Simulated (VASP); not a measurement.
# NbAs (I4_1md) in VASP: further runs

NbAs is run at these levels: PBEsol; tasks: single point.

Everything below comes from runs of VASP 6.6.1. Logs are shortened: lines on timing, memory, paths and dates and some standing lists are left out, and cuts for length are marked.

### Step 1. The cell of the first run

Symmetry: I4_1md, No. 109, tetragonal system. Conventional cell: a = 3.474 Å, b = 3.474 Å, c = 11.129 Å, α = 90.00°, β = 90.00°, γ = 90.00°. Within 3.5 Å of Nb (site symmetry 2mm) lie 6 As at 2.57 to 2.61 Å and 8 Nb at 3.28 to 3.47 Å. Within 3.5 Å of As (site symmetry 2mm) lie 6 Nb at 2.57 to 2.61 Å and 8 As at 3.28 to 3.47 Å.

### Step 2. Single point, PBEsol (uniaxial strain along c: -4.0 %)

Input file INCAR:

```
SYSTEM = NbAs
  PREC = Accurate
  ENCUT = 520
  EDIFF = 1E-6
  ISMEAR = 0
  SIGMA = 0.1
  LREAL = .FALSE.
  LASPH = .TRUE.
  NELM = 60
  ALGO = Normal
  ISIF = 2
  LWAVE = .FALSE.
  LCHARG = .TRUE.
  GGA = PS
  LELF = .TRUE.
  LVHAR = .TRUE.
  NBANDS = 46
```

Input file KPOINTS:

```
regular mesh
0
G
  10 10 4
  0 0 0
```

Input file POSCAR:

```
NbAs
1.0
    3.4736994906      0.0000000000      0.0000000000
    0.0000000000      3.4736994906      0.0000000000
    0.0000000000      0.0000000000     11.1293583908
Nb As
4 4
Direct
    0.5000000000      0.5000000000      0.9979895110
    0.5000000000      0.0000000000      0.2479895110
    0.0000000000      0.0000000000      0.4979895110
    0.0000000000      0.5000000000      0.7479895110
    0.0000000000      0.0000000000      0.9180104890
    0.0000000000      0.5000000000      0.1680104890
    0.5000000000      0.5000000000      0.4180104890
    0.5000000000      0.0000000000      0.6680104890
```

Potentials or basis: VASP PAW PBE potentials, release 64 (Nb_sv, As).

Command:

```bash
$ cat potpaw_PBE.64/Nb_sv/POTCAR potpaw_PBE.64/As/POTCAR > POTCAR
$ mpirun -np 1 vasp_std > vasp.out
```

OUTCAR:

```text
SYSTEM = NbAs
   PREC = Accurate
   ENCUT = 520
   EDIFF = 1E-6
   ISMEAR = 0
   LREAL = .FALSE.
   LASPH = .TRUE.
   NELM = 60
   ISIF = 2
   GGA = PS

 ion  position               nearest neighbor table
   1  0.500  0.500  0.998-   6 2.57   6 2.57   5 2.61   5 2.61   5 2.61   5 2.61
   2  0.500  0.000  0.248-   7 2.57   7 2.57   6 2.61   6 2.61   6 2.61   6 2.61
   3  0.000  0.000  0.498-   8 2.57   8 2.57   7 2.61   7 2.61   7 2.61   7 2.61
   4  0.000  0.500  0.748-   5 2.57   5 2.57   8 2.61   8 2.61   8 2.61   8 2.61
   5  0.000  0.000  0.918-   4 2.57   4 2.57   1 2.61   1 2.61   1 2.61   1 2.61
   6  0.000  0.500  0.168-   1 2.57   1 2.57   2 2.61   2 2.61   2 2.61   2 2.61
   7  0.500  0.500  0.418-   2 2.57   2 2.57   3 2.61   3 2.61   3 2.61   3 2.61
   8  0.500  0.000  0.668-   3 2.57   3 2.57   4 2.61   4 2.61   4 2.61   4 2.61

  LATTYP: Found a simple tetragonal cell.
 ALAT       =     3.4736994906
 C/A-ratio  =     3.2038921101

  Lattice vectors:

 A1 = (   3.4736994906,   0.0000000000,   0.0000000000)
 A2 = (   0.0000000000,   3.4736994906,   0.0000000000)
 A3 = (   0.0000000000,   0.0000000000,  11.1293583908)

Analysis of symmetry for initial positions (statically):
=====================================================================
 Subroutine PRICEL returns following result:

  LATTYP: Found a body centered tetragonal cell.
 ALAT       =     3.4736994906
 C/A-ratio  =     3.2038921101

  Lattice vectors:

 A1 = (  -1.7368497453,   1.7368497453,   5.5646791954)
 A2 = (   1.7368497453,  -1.7368497453,   5.5646791954)
 A3 = (   1.7368497453,   1.7368497453,  -5.5646791954)

   2 primitive cells build up your supercell.

 Routine SETGRP: Setting up the symmetry group for a
 simple tetragonal supercell.

 Subroutine GETGRP returns: Found  8 space group operations
 (whereof  4 operations were pure point group operations)
 out of a pool of 16 trial point group operations.

The static configuration has the point symmetry C_2v.
 The point group associated with its full space group is C_4v.

Analysis of symmetry for dynamics (positions and initial velocities):
=====================================================================
 Subroutine PRICEL returns following result:

  LATTYP: Found a body centered tetragonal cell.
 ALAT       =     3.4736994906
 C/A-ratio  =     3.2038921101

  Lattice vectors:

 A1 = (  -1.7368497453,   1.7368497453,   5.5646791954)
 A2 = (   1.7368497453,  -1.7368497453,   5.5646791954)
 A3 = (   1.7368497453,   1.7368497453,  -5.5646791954)

   2 primitive cells build up your supercell.

 Routine SETGRP: Setting up the symmetry group for a
 simple tetragonal supercell.

 Subroutine GETGRP returns: Found  8 space group operations
 (whereof  4 operations were pure point group operations)
 out of a pool of 16 trial point group operations.

The dynamic configuration has the point symmetry C_2v.
 The point group associated with its full space group is C_4v.

 Subroutine INISYM returns: Found  8 space group operations
 (whereof  4 operations are pure point group operations),
 and found     2 'primitive' translations

----------------------------------------------------------------------------------------

                                     Primitive cell

  volume of cell :      67.1467

  direct lattice vectors                    reciprocal lattice vectors
    -1.736849745  1.736849745  5.564679195    -0.000000000  0.287877522  0.089852439
     1.736849745 -1.736849745  5.564679195     0.287877522  0.000000000  0.089852439
     1.736849745  1.736849745 -5.564679195     0.287877522  0.287877522  0.000000000

  length of vectors
     6.082676107  6.082676107  6.082676107     0.301574084  0.301574084  0.407120295

  position of ions in fractional coordinates (direct lattice)
     0.497989511  0.497989511  0.000000000
     0.247989511  0.747989511  0.500000000
     0.918010489  0.918010489  0.000000000
     0.668010489  0.168010489  0.500000000

  ion indices of the primitive-cell ions
   primitive index   ion index
                 1           1
                 2           2
                 3           7
                 4           6

----------------------------------------------------------------------------------------

 KPOINTS: regular mesh

Automatic generation of k-mesh.
 Grid dimensions read from file:
 generate k-points for:   10   10    4

 Generating k-lattice:

  Cartesian coordinates                     Fractional coordinates (reciprocal lattice)
     0.028787752  0.000000000  0.000000000     0.100000000  0.000000000  0.000000000
     0.000000000  0.028787752  0.000000000     0.000000000  0.100000000  0.000000000
     0.000000000  0.000000000  0.022463110     0.000000000  0.000000000  0.250000000

  Length of vectors
     0.028787752  0.028787752  0.022463110

  Shift w.r.t. Gamma in fractional coordinates (k-lattice)
     0.000000000  0.000000000  0.000000000

 Subroutine IBZKPT returns following result:
[... 36 lines left out ...]
   EDIFFG = 0.1E-04   stopping-criterion for IOM
   NSW    =      0    number of steps for IOM
   IBRION =     -1    ionic relax: 0-MD 1-quasi-New 2-CG
   NFREE  =      0    steps in history (QN), initial steepest desc. (CG)
   ISIF   =      2    stress and relaxation
   ISYM   =      2    0-nonsym 1-usesym 2-fastsym
   POTIM  = 0.5000    time-step for ionic-motion
   TEBEG  =    0.0;   TEEND  =   0.0 temperature during run
   PSTRESS=    0.0 pullay stress
   NELECT =      72.0000    total number of electrons
   NUPDOWN=      -1.0000    fix difference up-down
   EMIN   =  10.00;   EMAX   =-10.00  energy-range for DOS
   EFERMI =   0.00;   METHOD = LEGACY
   ISMEAR =     0;   SIGMA  =   0.10  broadening in eV -4-tet -1-fermi 0-gaus
   EFERMI_NEDOS =   21; number of points for ismear=-14 and -15
   IALGO  =     38    algorithm
   IMIX   =      4    mixing-type and parameters
     AMIX     =   0.40;   BMIX     =  1.00
     AMIX_MAG =   1.60;   BMIX_MAG =  1.00
  volume/ion in A,a.u.               =      16.79       113.28
  Fermi-wavevector in a.u.,A,eV,Ry     =   1.329946  2.513234 24.065404  1.768757
  Thomas-Fermi vector in A             =   2.459070
   LORBIT       =      0    0 simple, 1 ext, 2 COOP (PROOUT), +10 PAW based schemes
   GGA     = PS    functional components
   LHFCALC =     F    Hartree Fock is set to
   AEXX    =    0.0000 exact exchange contribution
   IVDW    =     0    specifies the selected vdW correction
   LEPSILON=     F    determine dielectric tensor
   LRPA    =     F    only Hartree local field effects (RPA)
 non-spin polarized calculation
 Gauss-broadening in eV      SIGMA  =   0.10
  energy-cutoff  :      520.00
  volume of cell :      134.29
 maximum number of plane-waves:      3645
 NGX is ok and might be reduce to    28

 number of electron      72.0000002 magnetization

 Free energy of the ion-electron system (eV)
  ---------------------------------------------------
  ext. energy  EPLUGINS =         0.00000000
  ---------------------------------------------------
  free energy    TOTEN  =       -70.10369421 eV

  energy without entropy =      -70.09521618  energy(sigma->0) =      -70.09945519

 E-fermi :   9.9741     XC(G=0): -12.1446

 val. band max:        9.9488542092   @ k =   0.4000   0.0000   0.0000
 cond. band min:       9.9770782424   @ k =   0.2000   0.0000   0.0000
 fundamental gap:      0.0282240332
 Fermi energy:         9.9740581357

 k-point     1 :       0.0000    0.0000    0.0000
  band No.  band energies     occupation
      1     -44.9446      2.00000
      2     -44.9224      2.00000
      3     -44.9224      2.00000
      4     -44.9002      2.00000
      5     -21.2282      2.00000
      6     -21.1400      2.00000
[... 38 lines left out ...]
     45      12.9028      0.00000
     46      13.5430      0.00000

 k-point     2 :       0.1000    0.0000    0.0000
  band No.  band energies     occupation
      1     -44.9429      2.00000
      2     -44.9219      2.00000
      3     -44.9208      2.00000
      4     -44.8997      2.00000
      5     -21.2241      2.00000
      6     -21.1661      2.00000
[... 1070 lines left out ...]
 k-point    24 :       0.2000    0.0000    0.2500
  band No.  band energies     occupation
      1     -44.9369      2.00000
      2     -44.9264      2.00000
      3     -44.9106      2.00000
      4     -44.8999      2.00000
      5     -21.2288      2.00000
      6     -21.2253      2.00000
[... 38 lines left out ...]
     45      13.0999      0.00000
     46      13.3422      0.00000

 [... further k-points ...]

------------------------ aborting loop because EDIFF is reached ----------------------------------------

  FORCE on cell =-STRESS in cart. coord.  units (eV):
  Direction    XX          YY          ZZ          XY          YZ          ZX
  --------------------------------------------------------------------------------------
  -------------------------------------------------------------------------------------
  Total        0.4699375      0.4699375      7.3313565      0.0000000      0.0000000      0.0000000
  in kB        5.6065544      5.6065544     87.4662088      0.0000000      0.0000000      0.0000000
  external PRESSURE =      32.8931059 kB  Pullay stress =       0.0000000 kB

 VOLUME and BASIS-vectors are now :
 -----------------------------------------------------------------------------
  energy-cutoff  :      520.00
  volume of cell :      134.29
      direct lattice vectors                 reciprocal lattice vectors
     3.473699491  0.000000000  0.000000000     0.287877522  0.000000000  0.000000000
     0.000000000  3.473699491  0.000000000     0.000000000  0.287877522  0.000000000
     0.000000000  0.000000000 11.129358391     0.000000000  0.000000000  0.089852439

 POSITION                                       TOTAL-FORCE (eV/Angst)
 -----------------------------------------------------------------------------------
      1.73685      1.73685     11.10698        -0.000000     -0.000000     -0.203541
      1.73685      0.00000      2.75996         0.000000     -0.000000     -0.203541
      0.00000      0.00000      5.54230        -0.000000     -0.000000     -0.203541
      0.00000      1.73685      8.32464         0.000000      0.000000     -0.203541
      0.00000      0.00000     10.21687         0.000000     -0.000000      0.203541
      0.00000      1.73685      1.86985         0.000000     -0.000000      0.203541
      1.73685      1.73685      4.65219         0.000000      0.000000      0.203541
      1.73685      0.00000      7.43453         0.000000     -0.000000      0.203541
 -----------------------------------------------------------------------------------
    total drift:                                0.000000      0.000000     -0.001606

  FREE ENERGIE OF THE ION-ELECTRON SYSTEM (eV)
  ---------------------------------------------------
  free  energy   TOTEN  =       -70.1036942093 eV

  energy  without entropy=      -70.0952161775  energy(sigma->0) =      -70.09945519
```

It took 3.4 min on 1 thread of Intel Xeon 6975P-C (Granite Rapids), shared host; peak memory 0.42 GiB.

Results:

```
Free energy            : -70.1037 eV
Pressure               : 3.3 GPa
Largest force          : 0.204 eV/Å
Band gap on the k mesh : zero (bands 36 and 37 overlap by 0.01 eV)
```

Forces on the atoms (eV/Å):
```
Nb   0.000  0.000 -0.204
Nb   0.000  0.000 -0.204
Nb   0.000  0.000 -0.204
Nb   0.000  0.000 -0.204
As   0.000  0.000  0.204
As   0.000  0.000  0.204
As   0.000  0.000  0.204
As   0.000  0.000  0.204
```

Levels at points of the mesh, in eV from the Fermi level:
```csv
k point,band 33,band 34,band 35,band 36,band 37,band 38,band 39,band 40
"(0.00, 0.00, 0.00)",-1.48,-1.45,-0.76,-0.76,0.50,0.86,0.86,1.27
"(0.50, 0.00, 0.00)",-1.32,-1.32,-0.19,-0.19,0.32,0.32,1.51,1.51
"(0.50, 0.50, 0.00)",-0.72,-0.72,-0.72,-0.72,2.32,2.32,2.32,2.32
"(0.00, 0.00, 0.50)",-1.10,-1.10,-1.10,-1.10,0.60,0.60,1.15,1.15
"(0.50, 0.00, 0.50)",-1.29,-1.29,-0.03,-0.03,0.22,0.22,1.27,1.27
"(0.50, 0.50, 0.50)",-0.72,-0.72,-0.72,-0.72,2.33,2.33,2.33,2.33
```

Caveat: the cell differs from its parent crystal (uniaxial strain along c: -4.0 %); the stress differs along the axes, from 1 to 9 GPa; the PAW data sets were made with another functional, which shifts forces and pressure a little.

### Step 3. Single point, PBEsol (uniaxial strain along c: -4.0 %, then relaxed in part)

Input file INCAR:

```
SYSTEM = NbAs
ALGO     = Normal         ! electronic algorithm
EDIFF    = 1E-6           ! SCF threshold, eV
ENCUT    = 520            ! plane-wave cutoff, eV
GGA      = PS             ! functional
ISIF     = 2              ! what is computed and relaxed
ISMEAR   = 0              ! smearing method
LASPH    = .True.         ! aspherical terms in the spheres
LCHARG   = .False.        ! write CHGCAR
LREAL    = .False.        ! projectors in reciprocal space
LWAVE    = .False.        ! write WAVECAR
NBANDS   = 46             ! bands
NELM     = 100            ! most SCF steps
PREC     = Accurate       ! precision mode
SIGMA    = 0.1            ! smearing width, eV
```

Input file KPOINTS:

```
k-points
0
Gamma
  10 10 4
  0 0 0
```

Input file POSCAR:

```
NbAs
1.0
    3.4775329545      0.0000000000      0.0000000000
    0.0000000000      3.4775329545      0.0000000000
    0.0000000000      0.0000000000     11.1293583908
Nb As
4 4
Direct
    0.5000000000      0.5000000000      0.9971563994
    0.5000000000      0.0000000000      0.2471563994
    0.0000000000      0.0000000000      0.4971563994
    0.0000000000      0.5000000000      0.7471563994
    0.0000000000      0.0000000000      0.9188436006
    0.0000000000      0.5000000000      0.1688436006
    0.5000000000      0.5000000000      0.4188436006
    0.5000000000      0.0000000000      0.6688436006
```

Potentials or basis: VASP PAW PBE potentials, release 64 (Nb_sv, As).

Command:

```bash
$ cat potpaw_PBE.64/Nb_sv/POTCAR potpaw_PBE.64/As/POTCAR > POTCAR
$ mpirun -np 1 vasp_std > vasp.out
```

It took 3 min on 1 thread of Intel Xeon 6975P-C (Granite Rapids), shared host; peak memory 0.43 GiB.

The run converged. Its results:

- Free energy: -70.1122 eV
- Pressure: 2.7 GPa
- Band gap on the k mesh: zero (bands 36 and 37 overlap by 0.03 eV)

Forces in eV/Å, atoms in the order of the input:
```
Nb   0.000  0.000 -0.003
Nb   0.000  0.000 -0.003
Nb   0.000  0.000 -0.003
Nb   0.000  0.000 -0.003
As   0.000  0.000  0.003
As   0.000  0.000  0.003
As   0.000  0.000  0.003
As   0.000  0.000  0.003
```

Stress tensor (GPa, compression positive):
```
0.21 0.00 0.00
0.00 0.21 0.00
0.00 0.00 7.67
```

Levels at points of the mesh, in eV from the Fermi level:
```
           k point  band 34  band 35  band 36  band 37  band 38  band 39
(0.00, 0.00, 0.00)    -1.44    -0.77    -0.77     0.48     0.84     0.84
(0.50, 0.00, 0.00)    -1.26    -0.18    -0.18     0.34     0.34     1.52
(0.50, 0.50, 0.00)    -0.72    -0.72    -0.72     2.32     2.32     2.32
(0.00, 0.00, 0.50)    -1.10    -1.10    -1.10     0.59     0.59     1.13
(0.50, 0.00, 0.50)    -1.26    -0.02    -0.02     0.22     0.22     1.30
(0.50, 0.50, 0.50)    -0.72    -0.72    -0.72     2.33     2.33     2.33
```

Caveat: the cell differs from its parent crystal (uniaxial strain along c: -4.0 %, then relaxed in part); the stress differs along the axes, from 0 to 8 GPa; the PAW data sets were made with another functional, which shifts forces and pressure a little.

### Step 4. Single point, PBEsol (uniaxial strain along c: -2.0 %, then relaxed in part)

Input file INCAR:

```
ALGO = Normal
EDIFF = 1E-6
ENCUT = 520
GGA = PS
ISIF = 2
ISMEAR = 0
LASPH = True
LCHARG = False
LREAL = False
LWAVE = False
NBANDS = 46
NELM = 60
PREC = Accurate
SIGMA = 0.1
```

Input file KPOINTS:

```
k-points
0
Gamma
  10 10 4
```

Input file POSCAR:

```
NbAs
1.0
    3.4585896563      0.0000000000      0.0000000000
    0.0000000000      3.4585896563      0.0000000000
    0.0000000000      0.0000000000     11.3612200239
Nb As
4 4
Direct
    0.5000000000      0.5000000000      0.9979895110
    0.5000000000      0.0000000000      0.2479895110
    0.0000000000      0.0000000000      0.4979895110
    0.0000000000      0.5000000000      0.7479895110
    0.0000000000      0.0000000000      0.9180104890
    0.0000000000      0.5000000000      0.1680104890
    0.5000000000      0.5000000000      0.4180104890
    0.5000000000      0.0000000000      0.6680104890
```

Command:

```bash
$ cat potpaw_PBE.64/Nb_sv/POTCAR potpaw_PBE.64/As/POTCAR > POTCAR
$ mpirun -np 1 vasp_std > vasp.out
```

Run time: 3.3 min. Hardware: 1 thread of Intel Xeon 6975P-C (Granite Rapids), shared host; peak memory 0.42 GiB.

Results (log left out):

```yaml
Free_energy: -70.2091 eV
Pressure: 1.4 GPa
Band_gap_on_the_k_mesh: zero (bands 36 and 37 overlap by 0.02 eV)
```

Forces on the atoms (eV/Å):
```
Nb   0.000  0.000 -0.002
Nb   0.000  0.000 -0.002
Nb   0.000  0.000 -0.002
Nb   0.000  0.000 -0.002
As   0.000  0.000  0.002
As   0.000  0.000  0.002
As   0.000  0.000  0.002
As   0.000  0.000  0.002
```

Stress tensor (GPa, compression positive):
```
0.20 0.00 0.00
0.00 0.20 0.00
0.00 0.00 3.65
```

Levels at points of the mesh, in eV from the Fermi level:
```csv
k point,band 34,band 35,band 36,band 37,band 38,band 39
"(0.00, 0.00, 0.00)",-1.43,-0.65,-0.65,0.58,0.90,0.90
"(0.50, 0.00, 0.00)",-1.36,-0.13,-0.13,0.19,0.19,1.44
"(0.50, 0.50, 0.00)",-0.68,-0.68,-0.68,2.38,2.38,2.38
"(0.00, 0.00, 0.50)",-1.02,-1.02,-1.02,0.68,0.68,1.15
"(0.50, 0.00, 0.50)",-1.35,0.00,0.00,0.08,0.08,1.25
"(0.50, 0.50, 0.50)",-0.67,-0.67,-0.67,2.40,2.40,2.40
```

Caveat: the cell differs from its parent crystal (uniaxial strain along c: -2.0 %, then relaxed in part); the PAW data sets were made with another functional, which shifts forces and pressure a little.

### Step 5. Overview

```csv
cell,gap on the mesh (eV),pressure (GPa)
"a = 3.474, b = 3.474, c = 11.129 Å, 8 atoms, atomic positions A",none,3.3
"a = 3.478, b = 3.478, c = 11.129 Å, 8 atoms, atomic positions B",none,2.7
"a = 3.459, b = 3.459, c = 11.361 Å, 8 atoms, atomic positions A",none,1.4
```

Alike in all rows: task single point; level PBEsol; potentials or basis VASP PAW PBE potentials, release 64 (Nb_sv, As); no spin polarisation; k mesh 10 × 10 × 4; cutoff (eV) 520; smearing gaussian 0.1 eV.

Caveats: the PAW data sets were made with another functional, which shifts forces and pressure a little; the stress differs along the axes, from 1 to 9 GPa (at least some runs); the stress differs along the axes, from 0 to 8 GPa (at least some runs).

Absolute energies hang on the potentials; compare differences alone.

The gap in the log of VASP goes by the Fermi energy; the results here count the filled bands.